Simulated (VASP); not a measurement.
The system is Be3ZnTe4.

```
CELL_PARAMETERS angstrom
-2.79492 2.79492 5.58983
2.79492 -2.79492 5.58983
2.79492 2.79492 -5.58983
ATOMIC_POSITIONS crystal
Be 0.75000 0.25000 0.50000
Be 0.25000 0.75000 0.50000
Be 0.00000 0.00000 0.00000
Zn 0.50000 0.50000 0.00000
Te 0.50000 0.00000 0.50000
Te 0.00000 0.50000 0.50000
Te 0.25000 0.25000 0.00000
Te 0.75000 0.75000 0.00000
```

| Property | Result |
| --- | --- |
| Program | VASP 6.6.1 |
| Task | relaxation of cell and atoms |
| Functional | PBE |
| Potentials or basis | VASP PAW PBE potentials, release 64 (Be, Zn, Te) |
| Cutoff | 600 eV |
| k mesh | 4 × 4 × 4 |
| Occupations | gaussian, width 0.1 eV |
| Spin | no spin polarisation |

At the start: pressure -3.2 GPa; volume 21.83 Å³/atom.

Task: How do energy, volume and symmetry change on relaxing?

Result: Over 8 steps the energy falls by 34.1 meV/atom and the volume is 20.61 Å³/atom (-5.6 %); space group I4/mmm (No. 139, to 0.1 Å) before and after.

The path:
```csv
step,energy change (eV),largest force (eV/Å),pressure (GPa),volume (Å³)
1,0.0000,0.7197,-3.23,174.66
2,-0.1543,0.7086,0.37,163.77
3,-0.1554,0.7040,0.75,162.80
4,-0.2082,0.5314,0.68,162.83
5,-0.2678,0.0424,0.80,162.93
6,-0.2681,0.0067,0.77,162.93
7,-0.2696,0.0390,-0.60,166.47
8,-0.2727,0.0248,0.00,164.87
```

Final structure:
```
Be Zn Te
1.0
    -2.74758    2.74758    5.45971
     2.74758   -2.74758    5.45971
     2.74758    2.74758   -5.45971
Be Zn Te
3 1 4
Cartesian
  0.0000 2.7476 2.7299
  2.7476 0.0000 2.7299
  0.0000 0.0000 0.0000
  0.0000 0.0000 5.4597
  0.0000 2.7476 0.0000
  2.7476 0.0000 0.0000
  0.0000 0.0000 2.5461
  0.0000 0.0000 8.3733
```

The PBE cell relaxation behind this (8 atoms in its input) took 20 min on one MPI rank of Intel Xeon 8259CL. Launch command: `mpirun -np 1 vasp_std > vasp.out`. The host was shared with other jobs, which can slow a run.
